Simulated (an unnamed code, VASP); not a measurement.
One calculation of AlGa3N4, two programs

INCAR

```
SYSTEM = AlGa3N4
  PREC = Accurate
  ENCUT = 520
  EDIFF = 1E-6
  ISMEAR = 0
  SIGMA = 0.05
  LREAL = Auto
  LASPH = .TRUE.
  NELM = 100
  ALGO = Normal
  ISIF = 2
  LWAVE = .FALSE.
  LCHARG = .FALSE.
  GGA = PS
  NBANDS = 76
```

File KPOINTS:

```
regular mesh
0
G
  8 5 3
  0 0 0
```

Contents of POSCAR:

```
AlGa3N4
1.0
    0.0000000000     -3.1649847989      0.0000000000
    0.0035856878      0.0000000000     -5.4784941327
   16.2847011062      0.0000000000      0.0041700229
Al Ga N
2 6 8
Direct
    0.5000000000      0.3330113844      0.5340764192
    0.5000000000      0.3327932046      0.2182984150
    0.5000000000      0.6651218341      0.0599399395
    0.5000000000      0.6653400139      0.3757179436
    0.0000000000      0.1684843946      0.0599117349
    0.0000000000      0.1687025744      0.3756897390
    0.0000000000      0.8339701379      0.2180642211
    0.0000000000      0.8341883177      0.5338422252
    0.5000000000      0.6602975705      0.5716746317
    0.5000000000      0.6600793906      0.2558966276
    0.0000000000      0.1740184856      0.5710358841
    0.0000000000      0.1738003058      0.2552578800
    0.0000000000      0.8338515981      0.0982523174
    0.0000000000      0.8340697779      0.4140303215
    0.5000000000      0.3327737337      0.1016591539
    0.5000000000      0.3329919136      0.4174371580
```

Input for the unnamed code:

```yaml
crystal:
  lattice:
    - [0.0, -3.1649847989, 0.0]
    - [0.0035856878, 0.0, -5.4784941327]
    - [16.2847011062, 0.0, 0.0041700229]
  atoms:
    - { symbol: Al, position: [0.5, 0.3330113844, 0.5340764192] }
    - { symbol: Al, position: [0.5, 0.3327932046, 0.218298415] }
    - { symbol: Ga, position: [0.5, 0.6651218341, 0.0599399395] }
    - { symbol: Ga, position: [0.5, 0.6653400139, 0.3757179436] }
    - { symbol: Ga, position: [0.0, 0.1684843946, 0.0599117349] }
    - { symbol: Ga, position: [0.0, 0.1687025744, 0.375689739] }
    - { symbol: Ga, position: [0.0, 0.8339701379, 0.2180642211] }
    - { symbol: Ga, position: [0.0, 0.8341883177, 0.5338422252] }
    - { symbol: "N", position: [0.5, 0.6602975705, 0.5716746317] }
    - { symbol: "N", position: [0.5, 0.6600793906, 0.2558966276] }
    - { symbol: "N", position: [0.0, 0.1740184856, 0.5710358841] }
    - { symbol: "N", position: [0.0, 0.1738003058, 0.25525788] }
    - { symbol: "N", position: [0.0, 0.8338515981, 0.0982523174] }
    - { symbol: "N", position: [0.0, 0.8340697779, 0.4140303215] }
    - { symbol: "N", position: [0.5, 0.3327737337, 0.1016591539] }
    - { symbol: "N", position: [0.5, 0.3329919136, 0.417437158] }
basis:
  ecutwfc: 420
kpoints:
  mp_grid: { grid: [8, 5, 3] }
hamiltonian:
  xc: pbesol
scf:
  occupations: { method: gaussian, width: 0.05 }
output:
  forces: true
  stress: true
  eigenvalues: true
  write_density: true
  write_potential: true
  elf: true
  volumetric_format: npy
```

Alike in both runs: task single point; functional PBEsol; k mesh 8 × 5 × 3; occupations gaussian, width 0.05 eV; no spin polarisation.

|  | VASP | unnamed code |
| --- | --- | --- |
| version | VASP 6.6.1 | unnamed code |
| potentials or method | VASP PAW PBE potentials, release 64 (Al, Ga_d, N) | scalar-relativistic, plane waves, PAW |
| plane-wave cutoff (eV) | 520 | 420 |
| valence electrons in the cell | 124 | 124 |

```csv
,VASP,unnamed code,unnamed code less VASP
gap on the k mesh at the Fermi level (eV),none,none,-
rms of the force components (eV/Å),0.691,0.689,-0.0016
```

VASP's potentials were made for PBE, not for PBEsol. Atom by atom the forces differ by 0.006 eV/Å (rms over components). A gap of «none» marks a metal or a gap that the smearing closes. The unnamed code's warnings: xc potential rough in thin density.

Time and hardware:

- unnamed code: 101 s of wall time on 2 threads of an Arm Neoverse V2, started by `dft run input.yaml --threads 2 --pin off --max-ram 5120MiB --backend cpu --events-out ev --progress --plain --runs-dir out`.

Each time is that of a single run on a host shared with other jobs, which can slow it. A time includes anything else that the run computed. The unnamed code was a development build.
